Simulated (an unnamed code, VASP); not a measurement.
**Two plane-wave programs on TlPtN**

```
CELL_PARAMETERS angstrom
4.15504 0.00000 0.00000
0.00000 4.15504 0.00000
0.00000 0.00000 7.72085
ATOMIC_POSITIONS crystal
Tl 0.00000 0.00000 0.79615
Tl 0.00000 0.00000 0.20385
Pt 0.50000 0.50000 0.16701
Pt 0.50000 0.50000 0.83299
N 0.50000 0.50000 0.42620
N 0.50000 0.50000 0.57380
```

Alike in both runs: functional PBE; k mesh 8 × 8 × 4; occupations gaussian, width 0.1 eV; no spin polarisation.

The unnamed code relaxed the structure, and its values are those at the end. VASP's run is a single point on that final structure, the one shown.

|  | VASP | unnamed code |
| --- | --- | --- |
| version | VASP 6.6.1 | unnamed code |
| potentials or method | VASP PAW PBE potentials, release 64 (Tl_d, Pt_sv_GW, N) | scalar-relativistic, plane waves, PAW |
| plane-wave cutoff (eV) | 700 | 420 |
| valence electrons in the cell | 72 | 72 |

```tsv
	VASP	unnamed code	unnamed code less VASP
gap on the k mesh at the Fermi level (eV)	none	none	-
pressure (GPa)	0.3	0.0	-0.27
rms of the force components (eV/Å)	0.301	0.000	-0.3013
```

A gap of «none» marks a metal or a gap that the smearing closes. One of these differences is far larger than is usual between the two programs; its cause wasn't traced.

Neither program's run includes spin-orbit coupling. Noted on VASP's run: the standard files for N, O and F lose accuracy on very short bonds.

Run times:

|  | unnamed code | VASP |
| --- | --- | --- |
| wall time | 130 s | not given |
| run on | 1 thread | 1 core |
| processor | Arm Neoverse V1 | Intel Xeon Platinum 8488C (Sapphire Rapids) |
| launch command | `dft run input.yaml --threads 1 --pin off --max-ram 2560MiB --backend cpu --events-out ev --progress --plain --runs-dir out` | `mpirun -np 1 vasp_std > vasp.out` |

Each run was timed once on a host shared with other jobs, which can slow it. The unnamed code's time covers its whole relaxation, of 7 steps. The unnamed code was a development build.
